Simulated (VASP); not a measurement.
# Zr2BAs3 (P3m1) in VASP: notebook, part 2 of 2

VASP 6.6.1.

## Step 4: Single point, PBE+D3(BJ), collinear spin

Contents of INCAR:

```
PREC = Accurate
ENCUT = 520
EDIFF = 1E-7
ISMEAR = 0
SIGMA = 0.1
LREAL = F
LASPH = T
NELM = 150
ALGO = Normal
ISIF = 2
LWAVE = F
LCHARG = F
ISPIN = 2
MAGMOM = 1 1 0 0 0 0
LORBIT = 11
LMAXMIX = 4
GGA = PE
IVDW = 12
NBANDS = 34
```

Contents of KPOINTS:

```
regular mesh
0
Gamma
  6 6 2
```

Contents of POSCAR:

```
Zr2BAs3
1.0
    3.3994721700      0.0000000000      0.0000000000
   -1.6997360850      2.9440292587      0.0000000000
    0.0000000000      0.0000000000     11.0024583637
Zr B As
2 1 3
Direct
    0.3333333333      0.6666666667      0.1487311267
    0.3333333333      0.6666666667      0.8100502368
    0.0000000000      0.0000000000      0.3023622048
    0.0000000000      0.0000000000      0.9746692670
    0.3333333333      0.6666666667      0.3890735634
    0.6666666667      0.3333333333      0.6354234413
```

The run is started by

```bash
cat potpaw_PBE.64/Zr_sv/POTCAR potpaw_PBE.64/B/POTCAR potpaw_PBE.64/As/POTCAR > POTCAR
mpirun -np 1 vasp_std > vasp.out
```

It took 3 min on 1 thread of Intel Xeon Platinum 8259CL at 2.50GHz (Skylake/Cascade Lake), shared host; peak memory 0.33 GiB.

It converged, with:

- Free energy: -42.6964 eV
- Pressure: 0.3 GPa
- Largest force: 0.080 eV/Å
- Net moment: 0.76 μB per cell
- Site moments: Zr +0.32, +0.04; B +0.01; As -0.00, +0.02, +0.01 μB
- Valence electrons inside the program's atomic spheres: Zr 9.83, 9.89; B 1.73; As 2.93, 2.78, 2.70
- Dispersion energy per atom: -0.453 eV

Forces in eV/Å, atoms in the order of the input:
```
Zr   0.000  0.000 -0.080
Zr   0.000  0.000  0.060
B    0.000  0.000  0.057
As   0.000  0.000 -0.059
As   0.000  0.000  0.062
As   0.000  0.000 -0.040
```

Stress tensor (GPa, compression positive):
```
0.07 0.00 0.00
0.00 0.07 0.00
0.00 0.00 0.84
```

Levels at points of the mesh, in eV from the Fermi level:
Spin up:
```csv
k point,band 19,band 20,band 21,band 22,band 23,band 24
"(0.00, 0.00, 0.00)",-0.58,0.63,0.63,1.40,1.95,1.95
"(0.50, 0.00, 0.00)",-1.28,-1.22,-0.53,-0.22,0.36,2.68
"(0.00, 0.00, 0.50)",0.01,0.58,0.58,0.83,1.90,1.90
"(0.50, 0.00, 0.50)",-1.32,-0.97,-0.79,-0.07,0.56,2.66
```
Spin down:
```csv
k point,band 17,band 18,band 19,band 20,band 21,band 22,band 23,band 24,band 25,band 26
"(0.00, 0.00, 0.00)",-0.67,-0.50,-0.50,0.85,0.85,1.50,2.03,2.03,2.64,2.64
"(0.50, 0.00, 0.00)",-2.28,-1.98,-1.20,-1.14,-0.29,0.19,0.39,2.81,3.41,4.02
"(0.00, 0.00, 0.50)",-0.48,-0.48,0.18,0.81,0.81,0.88,1.98,1.98,2.86,2.86
"(0.50, 0.00, 0.50)",-2.32,-1.94,-1.29,-0.80,-0.57,0.35,0.59,2.80,2.95,3.77
```

Caveat: a moment this small can come from the mesh or the smearing.

## Step 5: Relaxation of cell and atoms, PBE+D3(BJ)

Contents of INCAR:

```
PREC     = Accurate       # precision mode
ENCUT    = 600            # plane-wave cutoff, eV
EDIFF    = 1E-6           # SCF threshold, eV
ISMEAR   = 0              # smearing method
SIGMA    = 0.1            # smearing width, eV
LREAL    = False          # projectors in reciprocal space
LASPH    = True           # aspherical terms in the spheres
NELM     = 60             # most SCF steps
ALGO     = Normal         # electronic algorithm
ISIF     = 3              # what is computed and relaxed
LWAVE    = False          # write WAVECAR
LCHARG   = False          # write CHGCAR
GGA      = PE             # functional
IVDW     = 12             # dispersion correction
IBRION   = 2              # ionic algorithm
NSW      = 100            # ionic steps
EDIFFG   = -0.01          # ionic threshold
```

Contents of KPOINTS:

```
Automatic mesh
0
Gamma
  12 12 4
```

POSCAR is that of step 4.

The run is started by

```bash
cat potpaw_PBE.64/Zr_sv/POTCAR potpaw_PBE.64/B/POTCAR potpaw_PBE.64/As/POTCAR > POTCAR
mpirun -np 1 vasp_std > vasp.out
```

Wall time 22 min (1 thread of Intel Xeon Platinum 8259CL at 2.50GHz (Skylake/Cascade Lake), shared host); peak memory 0.43 GiB.

Results (log left out):

```
Free energy                           : -42.6842 eV
Relaxed volume                        : 18.36 Å³/atom
Relaxed cell                          : a = 3.391 Å, b = 3.391 Å, c = 11.059 Å, α = 90.00°, β = 90.00°, γ = 120.00°
Space group after relaxing (to 0.1 Å) : P3m1 (No. 156)
Energy gained by relaxing             : 0.3 meV/atom
Ionic steps                           : 10
Pressure after relaxing               : 0.0 GPa
Largest force after relaxing          : 0.010 eV/Å
Band gap on the k mesh                : zero (bands 21 and 22 overlap by 0.95 eV)
Dispersion energy per atom            : -0.453 eV
```

Forces in eV/Å, atoms in the order of the input:
```
Zr   0.000  0.000 -0.003
Zr   0.000  0.000  0.009
B    0.000  0.000 -0.010
As   0.000  0.000 -0.003
As   0.000  0.000 -0.002
As   0.000  0.000  0.008
```

The path:
| step | energy change (eV) | largest force (eV/Å) | pressure (GPa) | volume (Å³) |
| --- | --- | --- | --- | --- |
| 1 | 0.0000 | 0.0679 | 0.17 | 110.11 |
| 2 | -0.0010 | 0.1049 | -0.29 | 110.42 |
| 3 | -0.0010 | 0.0893 | -0.23 | 110.38 |
| 4 | -0.0017 | 0.0462 | 0.02 | 110.13 |
| 5 | -0.0017 | 0.0383 | 0.04 | 110.08 |
| 6 | -0.0017 | 0.0402 | 0.07 | 110.06 |
| 7 | -0.0018 | 0.0166 | 0.03 | 110.14 |
| 8 | -0.0018 | 0.0188 | 0.00 | 110.16 |
| 9 | -0.0018 | 0.0177 | -0.01 | 110.16 |
| 10 | -0.0019 | 0.0096 | 0.01 | 110.15 |

Final structure:
```
CELL_PARAMETERS angstrom
3.39130 0.00000 0.00000
-1.69565 2.93695 0.00000
0.00000 0.00000 11.05936
ATOMIC_POSITIONS crystal
Zr 0.33333 0.66667 0.14867
Zr 0.33333 0.66667 0.81069
B 0.00000 0.00000 0.30291
As 0.00000 0.00000 0.97496
As 0.33333 0.66667 0.38830
As 0.66667 0.33333 0.63479
```

Levels at points of the mesh, in eV from the Fermi level:
```
           k point  band 18  band 19  band 20  band 21  band 22  band 23  band 24  band 25
(0.00, 0.00, 0.00)    -0.53    -0.53     0.74     0.74     1.34     1.96     1.96     2.57
(0.50, 0.00, 0.00)    -2.05    -1.25    -1.22    -0.46    -0.12     0.36     2.72     3.31
(0.00, 0.00, 0.50)    -0.51    -0.01     0.70     0.70     0.77     1.91     1.91     2.78
(0.50, 0.00, 0.50)    -2.01    -1.31    -0.92    -0.73     0.03     0.55     2.70     2.88
```

## Step 6: The runs side by side

| task | spin | cell | k mesh | cutoff (eV) | gap on the mesh (eV) | pressure (GPa) | relaxed volume (Å³/atom) | largest force (eV/Å) |
| --- | --- | --- | --- | --- | --- | --- | --- | --- |
| single point | off | a = 3.389, b = 3.389, c = 11.072 Å, angles 90.0, 90.0, 120.0°, 6 atoms, atomic positions A | 12 × 12 × 4 | 520 | none | 0.2 | - | 0.05 |
| relaxation of cell and atoms | off | relaxed from a = 3.793, b = 3.793, c = 10.419 Å, angles 90.0, 90.0, 120.0°, 6 atoms, atomic positions B | 6 × 6 × 2 | 600 | none | -0.1 | 18.38 | 0.03 |
| single point | collinear | a = 3.399, b = 3.399, c = 11.002 Å, angles 90.0, 90.0, 120.0°, 6 atoms, atomic positions C | 6 × 6 × 2 | 520 | none | 0.3 | - | 0.08 |
| relaxation of cell and atoms | off | relaxed from a = 3.399, b = 3.399, c = 11.002 Å, angles 90.0, 90.0, 120.0°, 6 atoms, atomic positions C | 12 × 12 × 4 | 600 | none | 0.0 | 18.36 | 0.01 |

Alike in all rows: level PBE+D3(BJ); potentials or basis VASP PAW PBE potentials, release 64 (Zr_sv, B, As); smearing gaussian 0.1 eV.

Caveats: the volume moved by over 15 % at a fixed basis, so the end points are rough (at least some runs); a moment this small can come from the mesh or the smearing (at least some runs).

Total energies depend on the potentials used, so only differences within one code and one set of settings carry meaning.
